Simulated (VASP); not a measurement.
# Mg12H (a cell with a defect) in VASP: further runs

Mg12H (a cell with a defect) is run at these levels: PBE+D3(BJ); tasks: single point.

All numbers are computed with VASP 6.6.1; they aren't measurements. Logs are shortened: lines on timing, memory, paths and dates and some standing lists are left out, and cuts for length are marked.

## 1. The cell of the first run

The cell holds a defect, 13 atoms: a = 6.420 Å, b = 9.630 Å, c = 5.213 Å, α = 90.00°, β = 90.00°, γ = 120.00°.

## 2. Single point, PBE+D3(BJ)

INCAR reads:

```
SYSTEM = Mg12H
PREC = Accurate ; ENCUT = 520
EDIFF = 1E-6 ; ISMEAR = -1
SIGMA = 0.15 ; LREAL = .FALSE.
LASPH = .TRUE. ; NELM = 120
ALGO = Normal ; ISIF = 2
LWAVE = .FALSE. ; LCHARG = .FALSE.
GGA = PE ; IVDW = 12
NBANDS = 24 ; GGA_COMPAT = .FALSE.
```

KPOINTS reads:

```
Automatic mesh
0
G
  3 2 3
  0 0 0
```

POSCAR reads:

```
Mg12H
1.0
    6.4200000000      0.0000000000      0.0000000000
   -4.8150000000      8.3398250000      0.0000000000
    0.0000000000      0.0000000000      5.2130400000
Mg H
12 1
Direct
    0.0008496608     -0.0234777109     -0.0385571567
    0.1390061172      0.2245730576      0.5739837024
    0.0089348073      0.3573336371     -0.0069441247
    0.1655866695      0.5541363278      0.4833072449
   -0.0601284897      0.6364641944     -0.0556105459
    0.2251314624      0.8857619914      0.4862805580
    0.5164468029      0.0194368587      0.0124687323
    0.6619617391      0.1916706885      0.4682296702
    0.4640084047      0.3183040412      0.0779199853
    0.6694458941      0.5377450966      0.5217684883
    0.4651689426      0.6736832008     -0.0045846569
    0.7100260365      0.8836276541      0.4005148627
    0.3606593824      0.4001522814      0.3491436858
```

Potentials or basis: VASP PAW PBE potentials, release 64 (Mg, H).

On the command line:

```
$ cat potpaw_PBE.64/Mg/POTCAR potpaw_PBE.64/H/POTCAR > POTCAR
$ mpirun -np 1 vasp_std > vasp.out
```

OUTCAR:

```text
SYSTEM = Mg12H
   PREC = Accurate
   ENCUT = 520
   EDIFF = 1E-6
   ISMEAR = -1
   LREAL = .FALSE.
   LASPH = .TRUE.
   NELM = 120
   ISIF = 2
   GGA = PE
   IVDW = 12
 IVDW          = 12

 ion  position               nearest neighbor table
   1  0.001  0.977  0.961-  12 2.80   2 2.91   5 3.10   7 3.14   6 3.20   9 3.20  11 3.21  12 3.34
                             7 3.35   6 3.40   3 3.65
   2  0.139  0.225  0.574-  13 1.96   3 2.86   1 2.91   8 2.97   4 3.13   9 3.16  12 3.18   9 3.19
                            10 3.24   3 3.55   8 3.57   6 3.60
   3  0.009  0.357  0.993-   2 2.86   5 2.95  11 2.99   4 3.04   4 3.12   9 3.16   8 3.18   7 3.21
                             9 3.36   8 3.38   2 3.55   1 3.65
   4  0.166  0.554  0.483-   6 3.02   3 3.04  11 3.05   5 3.11  10 3.12   3 3.12   2 3.13  11 3.15
                            10 3.32   8 3.37  12 3.37   5 3.43
   5  0.940  0.636  0.944-  10 2.67   3 2.95   1 3.10   4 3.11   9 3.14  11 3.22   6 3.23  11 3.25
                            10 3.37   4 3.43   6 3.56
   6  0.225  0.886  0.486-   8 2.88   7 2.97   4 3.02  12 3.16   1 3.20   7 3.20   5 3.23  12 3.33
                             1 3.40  10 3.47   5 3.56   2 3.60
   7  0.516  0.019  0.012-   8 2.78   6 2.97  12 3.00   9 3.08   1 3.14  11 3.18   8 3.18   6 3.20
                             3 3.21   1 3.35
   8  0.662  0.192  0.468-   7 2.78   6 2.88   9 2.97   2 2.97  12 3.15   3 3.18   7 3.18  10 3.32
                             4 3.37   3 3.38   2 3.57
   9  0.464  0.318  0.078-  13 1.89  10 2.96   8 2.97   7 3.08   5 3.14   3 3.16   2 3.16   2 3.19
                             1 3.20   3 3.36  10 3.44  11 3.45
  10  0.669  0.538  0.522-  13 1.97   5 2.67   9 2.96   4 3.12   2 3.24  12 3.27   8 3.32   4 3.32
                            11 3.35   5 3.37   9 3.44   6 3.47  11 3.56
  11  0.465  0.674  0.995-  12 2.80   3 2.99   4 3.05   4 3.15   7 3.18   1 3.21   5 3.22   5 3.25
                            10 3.35   9 3.45  10 3.56  12 3.61
  12  0.710  0.884  0.401-  11 2.80   1 2.80   7 3.00   8 3.15   6 3.16   2 3.18  10 3.27   6 3.33
                             1 3.34   4 3.37  11 3.61
  13  0.361  0.400  0.349-   9 1.89   2 1.96  10 1.97

  LATTYP: Found a simple monoclinic cell.
 ALAT       =     6.4200000000
 B/A-ratio  =     0.8120000000
 C/A-ratio  =     1.3228757108
 COS(beta)  =    -0.1889822286

  Lattice vectors:

 A1 = (   6.4200000000,   0.0000000000,   0.0000000000)
 A2 = (   0.0000000000,   0.0000000000,   5.2130400000)
 A3 = (  -1.6050000000,  -8.3398250000,   0.0000000000)

Analysis of symmetry for initial positions (statically):
=====================================================================
 Subroutine PRICEL returns:
 Original cell was already a primitive cell.

 Routine SETGRP: Setting up the symmetry group for a
 simple monoclinic supercell.

 Subroutine GETGRP returns: Found  1 space group operations
 (whereof  1 operations were pure point group operations)
 out of a pool of  4 trial point group operations.

The static configuration has the point symmetry C_1 .

Analysis of symmetry for dynamics (positions and initial velocities):
=====================================================================
 Subroutine PRICEL returns:
 Original cell was already a primitive cell.

 Routine SETGRP: Setting up the symmetry group for a
 simple monoclinic supercell.

 Subroutine GETGRP returns: Found  1 space group operations
 (whereof  1 operations were pure point group operations)
 out of a pool of  4 trial point group operations.

The dynamic configuration has the point symmetry C_1 .

 Subroutine INISYM returns: Found  1 space group operations
 (whereof  1 operations are pure point group operations),
 and found     1 'primitive' translations

----------------------------------------------------------------------------------------

                                     Primitive cell

  volume of cell :     279.1149

  direct lattice vectors                    reciprocal lattice vectors
     6.420000000  0.000000000  0.000000000     0.155763240  0.089929945  0.000000000
    -4.815000000  8.339825000  0.000000000     0.000000000  0.119906593  0.000000000
     0.000000000  0.000000000  5.213040000     0.000000000  0.000000000  0.191826650

  length of vectors
     6.420000000  9.630000313  5.213040000     0.179859895  0.119906593  0.191826650

  position of ions in fractional coordinates (direct lattice)
     0.000849661  0.976522289  0.961442843
     0.139006117  0.224573058  0.573983702
     0.008934807  0.357333637  0.993055875
     0.165586670  0.554136328  0.483307245
     0.939871510  0.636464194  0.944389454
     0.225131462  0.885761991  0.486280558
     0.516446803  0.019436859  0.012468732
[... 36 lines left out ...]
     0.000000000  0.000000000  0.063942217     0.000000000  0.000000000  0.333333333

  Length of vectors
     0.059953298  0.059953296  0.063942217

  Shift w.r.t. Gamma in fractional coordinates (k-lattice)
     0.000000000  0.000000000  0.000000000

 -----------------------------------------------------------------------------
|                                                                             |
|           W    W    AA    RRRRR   N    N  II  N    N   GGGG   !!!           |
|           W    W   A  A   R    R  NN   N  II  NN   N  G    G  !!!           |
|           W    W  A    A  R    R  N N  N  II  N N  N  G       !!!           |
|           W WW W  AAAAAA  RRRRR   N  N N  II  N  N N  G  GGG   !            |
|           WW  WW  A    A  R   R   N   NN  II  N   NN  G    G                |
|           W    W  A    A  R    R  N    N  II  N    N   GGGG   !!!           |
|                                                                             |
|     Your reciprocal lattice and k-lattice belong to different lattice       |
|     classes:                                                                |
|                                                                             |
|        The reciprocal lattice is simple monoclinic,                         |
|        whereas your k-lattice is hexagonal.                                 |
|                                                                             |
|     Results are often still useful ...                                      |
|                                                                             |
 -----------------------------------------------------------------------------

 Subroutine IBZKPT returns following result:
 ===========================================

 Found     10 irreducible k-points:

 Following reciprocal coordinates:
            Coordinates               Weight
  0.000000  0.000000  0.000000      1.000000
  0.333333  0.000000  0.000000      2.000000
  0.000000  0.500000  0.000000      1.000000
  0.333333  0.500000  0.000000      2.000000
  0.000000  0.000000  0.333333      2.000000
  0.333333  0.000000  0.333333      2.000000
 -0.333333  0.000000  0.333333      2.000000
  0.000000  0.500000  0.333333      2.000000
  0.333333  0.500000  0.333333      2.000000
 -0.333333  0.500000  0.333333      2.000000
   k-points           NKPTS =     10   k-points in BZ     NKDIM =     10   number of bands    NBANDS=     24
   number of dos      NEDOS =    301   number of ions     NIONS =     13
   total plane-waves  NPLWV = 138240
   dimension x,y,z NGX =    48 NGY =   72 NGZ =   40
   dimension x,y,z NGXF=    96 NGYF=  144 NGZF=   80
   ions per type =              12   1
   NGX,Y,Z   is equivalent  to a cutoff of  12.43, 12.43, 12.76 a.u.
   NGXF,Y,Z  is equivalent  to a cutoff of  24.86, 24.86, 25.51 a.u.
 SYSTEM =  Mg12H
   PREC   = accura    normal or accurate (medium, high low for compatibility)
   ISTART =      0    job   : 0-new  1-cont  2-samecut
   ICHARG =      2    charge: 1-file 2-atom 10-const
   ISPIN  =      1    spin polarized calculation?
   LNONCOLLINEAR =      F non collinear calculations
   LSORBIT =      F    spin-orbit coupling
   LASPH  =      T    aspherical Exc in radial PAW
   ENCUT  =  520.0 eV  38.22 Ry    6.18 a.u.  11.94 17.91  9.69*2*pi/ulx,y,z
   NELM   =    120;   NELMIN=  2; NELMDL= -5     # of ELM steps
   EDIFF  = 0.1E-05   stopping-criterion for ELM
   LREAL  =      F    real-space projection
   EDIFFG = 0.1E-04   stopping-criterion for IOM
   NSW    =      0    number of steps for IOM
   IBRION =     -1    ionic relax: 0-MD 1-quasi-New 2-CG
   NFREE  =      0    steps in history (QN), initial steepest desc. (CG)
   ISIF   =      2    stress and relaxation
   ISYM   =      2    0-nonsym 1-usesym 2-fastsym
   POTIM  = 0.5000    time-step for ionic-motion
   TEBEG  =    0.0;   TEEND  =   0.0 temperature during run
   PSTRESS=    0.0 pullay stress
   NELECT =      25.0000    total number of electrons
   NUPDOWN=      -1.0000    fix difference up-down
   EMIN   =  10.00;   EMAX   =-10.00  energy-range for DOS
   EFERMI =   0.00;   METHOD = LEGACY
   ISMEAR =    -1;   SIGMA  =   0.15  broadening in eV -4-tet -1-fermi 0-gaus
   EFERMI_NEDOS =   21; number of points for ismear=-14 and -15
   IALGO  =     38    algorithm
   IMIX   =      4    mixing-type and parameters
     AMIX     =   0.40;   BMIX     =  1.00
     AMIX_MAG =   1.60;   BMIX_MAG =  1.00
  volume/ion in A,a.u.               =      21.47       144.89
  Fermi-wavevector in a.u.,A,eV,Ry     =   0.732477  1.384180  7.299827  0.536522
  Thomas-Fermi vector in A             =   1.824949
   LORBIT       =      0    0 simple, 1 ext, 2 COOP (PROOUT), +10 PAW based schemes
   GGA     = PE    functional components
   LHFCALC =     F    Hartree Fock is set to
   AEXX    =    0.0000 exact exchange contribution
   IVDW    =    12    specifies the selected vdW correction
   LEPSILON=     F    determine dielectric tensor
   LRPA    =     F    only Hartree local field effects (RPA)
 non-spin polarized calculation
  energy-cutoff  :      520.00
  volume of cell :      279.11
 maximum number of plane-waves:      7549
   NGX = 23   NGY = 35   NGZ = 19

 number of electron      25.0000000 magnetization

 Free energy of the ion-electron system (eV)
  ---------------------------------------------------
  ext. energy  EPLUGINS =         0.00000000
  ---------------------------------------------------
  free energy    TOTEN  =       -19.59450877 eV

  energy without entropy =      -19.06952240  energy(sigma->0) =      -19.33201558

 E-fermi :   2.5840     XC(G=0):  -8.4805

 val. band max:        2.5833502062   @ k =   0.3333   0.5000   0.0000
 cond. band min:       2.6061348848   @ k =   0.0000   0.0000   0.0000
 fundamental gap:      0.0227846786
 Fermi energy:         2.5839517163

 k-point     1 :       0.0000    0.0000    0.0000
  band No.  band energies     occupation
      1      -4.8469      2.00000
      2      -3.0809      2.00000
      3      -2.1562      2.00000
      4      -1.3259      2.00000
      5      -0.6135      2.00000
      6      -0.1580      2.00000
[... 259 lines left out ...]
     23       6.3269      0.00000
     24       6.4379      0.00000

------------------------ aborting loop because EDIFF is reached ----------------------------------------

 Edisp (eV)   -3.46723

 E8    (eV) :    -1.5074

  FORCE on cell =-STRESS in cart. coord.  units (eV):
  Direction    XX          YY          ZZ          XY          YZ          ZX
  --------------------------------------------------------------------------------------
  -------------------------------------------------------------------------------------
  Total      -2.10251    -0.79743     2.49275     0.40012     1.29935     0.34339
  in kB     -12.06885    -4.57743    14.30890     2.29679     7.45853     1.97111
  external pressure =       -0.78 kB  Pullay stress =        0.00 kB

 VOLUME and BASIS-vectors are now :
 -----------------------------------------------------------------------------
  energy-cutoff  :      520.00
  volume of cell :      279.11
      direct lattice vectors                 reciprocal lattice vectors
     6.420000000  0.000000000  0.000000000     0.155763240  0.089929945  0.000000000
    -4.815000000  8.339825000  0.000000000     0.000000000  0.119906593  0.000000000
     0.000000000  0.000000000  5.213040000     0.000000000  0.000000000  0.191826650

 POSITION                                       TOTAL-FORCE (eV/Angst)
 -----------------------------------------------------------------------------------
     -4.69650      8.14402      5.01204         0.087101      0.144405     -0.139710
     -0.18890      1.87290      2.99220         0.490843     -0.161327     -0.493465
     -1.66320      2.98010      5.17684        -0.277736     -0.525973      0.179877
     -1.60510      4.62140      2.51950         0.044090     -0.106299      0.002114
      2.96940      5.30800      4.92314         0.420095      0.681893      1.034911
     -2.81960      7.38710      2.53500        -0.553503     -0.292694      0.107325
      3.22200      0.16210      0.06500         0.134282     -0.312614     -0.904212
      3.32690      1.59850      2.44090         0.105063      0.728503      0.810662
      1.44630      2.65460      0.40620         0.119452     -0.071030     -0.830658
      1.70860      4.48470      2.72000        -0.449051      0.046429     -0.488827
     -0.25740      5.61840      5.18914         0.141808     -0.124499     -0.651531
      0.30370      7.36930      2.08790        -0.050153     -0.068776      1.229734
      0.38870      3.33720      1.82010        -0.212291      0.061983      0.143781
 -----------------------------------------------------------------------------------
    total drift:                               -0.000210      0.000072      0.000149

  FREE ENERGIE OF THE ION-ELECTRON SYSTEM (eV)
  ---------------------------------------------------
  free  energy   TOTEN  =       -23.0617353903 eV

  energy  without entropy=      -22.5367490198  energy(sigma->0) =      -22.79924221
```

Run time: 2.2 min. Hardware: 1 thread of Intel Xeon 8481C, shared host; peak memory 0.37 GiB.

Results:

```
Free energy                : -23.0617 eV
Pressure                   : -0.1 GPa
Largest force              : 1.309 eV/Å
Band gap on the k mesh     : zero (an odd number of electrons rules out a gap without spin polarisation)
Dispersion energy per atom : -0.267 eV
```

Forces in eV/Å, atoms in the order of the input:
```
Mg   0.087  0.144 -0.140
Mg   0.491 -0.161 -0.493
Mg  -0.278 -0.526  0.180
Mg   0.044 -0.106  0.002
Mg   0.420  0.682  1.035
Mg  -0.554 -0.293  0.107
Mg   0.134 -0.313 -0.904
Mg   0.105  0.729  0.811
Mg   0.119 -0.071 -0.831
Mg  -0.449  0.046 -0.489
Mg   0.142 -0.124 -0.652
Mg  -0.050 -0.069  1.230
H   -0.212  0.062  0.144
```

Levels at points of the mesh, in eV from the Fermi level:
```csv
k point,band 11,band 12,band 13,band 14,band 15,band 16
"(0.00, 0.00, 0.00)",-0.21,0.02,0.24,0.43,0.58,1.36
"(0.00, 0.50, 0.00)",-0.92,-0.69,-0.31,-0.02,1.13,1.67
```

Caveat: the k points lie up to 0.40 Å⁻¹ apart, too coarse for converged energies and pressures of a metal; the atoms stand as in a frame of molecular dynamics.

## 3. Single point, PBE+D3(BJ)

INCAR reads:

```
ALGO = Normal
EDIFF = 1E-6
ENCUT = 520
GGA = PE
GGA_COMPAT = F
ISIF = 2
ISMEAR = -1
IVDW = 12
LASPH = T
LCHARG = T
LELF = T
LREAL = F
LVHAR = T
LWAVE = F
NBANDS = 24
NELM = 120
PREC = Accurate
SIGMA = 0.15
```

KPOINTS reads:

```
k-points
0
Gamma
  3 2 3
```

POSCAR reads:

```
Mg12H
1.0
    6.4200000000      0.0000000000      0.0000000000
   -4.8150000000      8.3398250000      0.0000000000
    0.0000000000      0.0000000000      5.2130400000
Mg H
12 1
Direct
    0.0875316153      0.0418593915      0.0092460445
    0.1958215034      0.2291534894      0.4438293203
   -0.0510782874      0.3067450456      0.0227698234
    0.1158756998      0.5416660422      0.4922271841
    0.0066111143      0.7139238533      0.0412810951
    0.1250708597      0.8639989448      0.5028927459
    0.5188740721     -0.0306601158      0.0101284471
    0.6577310462      0.2069228071      0.5218452189
    0.5294688047      0.3469137542     -0.0908682841
    0.6445609927      0.5367978345      0.4325307306
    0.4680973295      0.6262481527     -0.0541718460
    0.6705898490      0.8718768080      0.5895600264
    0.2957299932      0.4917729089      0.2886607431
```

Potentials or basis: VASP PAW PBE potentials, release 64 (Mg, H).

On the command line:

```
$ cat potpaw_PBE.64/Mg/POTCAR potpaw_PBE.64/H/POTCAR > POTCAR
$ mpirun -np 1 vasp_std > vasp.out
```

Wall time 98 s (1 thread of Intel Xeon (Emerald Rapids), shared host); peak memory 0.39 GiB.

Results (log left out):

| Property | Result |
| --- | --- |
| Free energy | -22.8209 eV |
| Pressure | 0.2 GPa |
| Largest force | 1.355 eV/Å |
| Band gap on the k mesh | zero (an odd number of electrons rules out a gap without spin polarisation) |
| Dispersion energy per atom | -0.267 eV |

Forces on the atoms (eV/Å):
```
Mg  -0.222 -0.507 -0.496
Mg  -0.395  0.045  0.670
Mg   0.403  0.356 -0.268
Mg  -0.186  0.207  0.588
Mg   0.068 -0.924 -0.989
Mg   0.428  0.635  0.592
Mg  -0.410  0.313  0.674
Mg   0.176 -0.473 -0.572
Mg  -0.096  0.111  0.726
Mg  -0.202  0.235  0.131
Mg  -0.303 -0.105  0.680
Mg   0.145  0.326 -1.230
H    0.594 -0.218 -0.506
```

Stress tensor (GPa, compression positive):
```
-0.87 -0.27 -0.77
-0.27 -0.06  0.90
-0.77  0.90  1.60
```

Levels at points of the mesh, in eV from the Fermi level:
```tsv
k point	band 10	band 11	band 12	band 13	band 14	band 15
(0.00, 0.00, 0.00)	-0.85	-0.11	-0.01	0.23	0.42	0.64
(0.00, 0.50, 0.00)	-1.18	-0.93	-0.71	-0.30	-0.07	0.98
```

Caveat: the k points lie up to 0.40 Å⁻¹ apart, too coarse for converged energies and pressures of a metal; the atoms stand as in a frame of molecular dynamics.

The gap in the log of VASP goes by the Fermi energy; the results here count the filled bands.